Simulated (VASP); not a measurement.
A run of VASP 6.6.1 is set up as follows.

INCAR

```
SYSTEM = LiNbO3
  PREC = Accurate
  ENCUT = 520
  EDIFF = 1E-7
  ISMEAR = 0
  SIGMA = 0.02
  LREAL = .FALSE.
  LASPH = .TRUE.
  NELM = 80
  ALGO = Normal
  ISIF = 2
  LWAVE = .FALSE.
  LCHARG = .FALSE.
  GGA = PE
  NBANDS = 45
```

Contents of KPOINTS:

```
Automatic mesh
0
G
  6 6 6
  0 0 0
```

File POSCAR:

```
LiNbO3
1.0
    2.6115006909      1.5077506269      4.5982845444
   -2.6115006909      1.5077506269      4.5982845444
    0.0000000000     -3.0155012537      4.5982845444
Li Nb O
2 2 6
Direct
    0.2500000000      0.2500000000      0.2500000000
    0.7500000000      0.7500000000      0.7500000000
    0.5000000000      0.5000000000      0.5000000000
    0.0000000000      0.0000000000      0.0000000000
    0.1303704225      0.3696295775      0.7500000000
    0.3696295775      0.7500000000      0.1303704225
    0.8696295775      0.6303704225      0.2500000000
    0.2500000000      0.8696295775      0.6303704225
    0.6303704225      0.2500000000      0.8696295775
    0.7500000000      0.1303704225      0.3696295775
```

Potentials or basis: VASP PAW PBE potentials, release 64 (Li_sv, Nb_sv, O).

Run with:

```bash
$ cat potpaw_PBE.64/Li_sv/POTCAR potpaw_PBE.64/Nb_sv/POTCAR potpaw_PBE.64/O/POTCAR > POTCAR
$ mpirun -np 1 vasp_std > vasp.out
```

Problem. What does it give for the largest force?

Solution. 0.019 eV/Å.

Problem. Estimate the band gap on the k mesh.

Solution. 2.49 eV (least direct gap 2.61 eV).

Forces in eV/Å, atoms in the order of the input:
```
Li   0.000  0.000  0.000
Li   0.000  0.000  0.000
Nb   0.000  0.000  0.000
Nb   0.000  0.000  0.000
O    0.019  0.000  0.000
O   -0.010 -0.017  0.000
O   -0.019  0.000  0.000
O    0.010 -0.017  0.000
O    0.010  0.017  0.000
O   -0.010  0.017  0.000
```

 A k mesh can miss the band edges.

Time and hardware: the PBE single point behind this (10 atoms in its input) took 5.5 min of wall time on one MPI rank of Intel Xeon Platinum 8259CL (Skylake/Cascade Lake). The host was shared, so the time is rough.
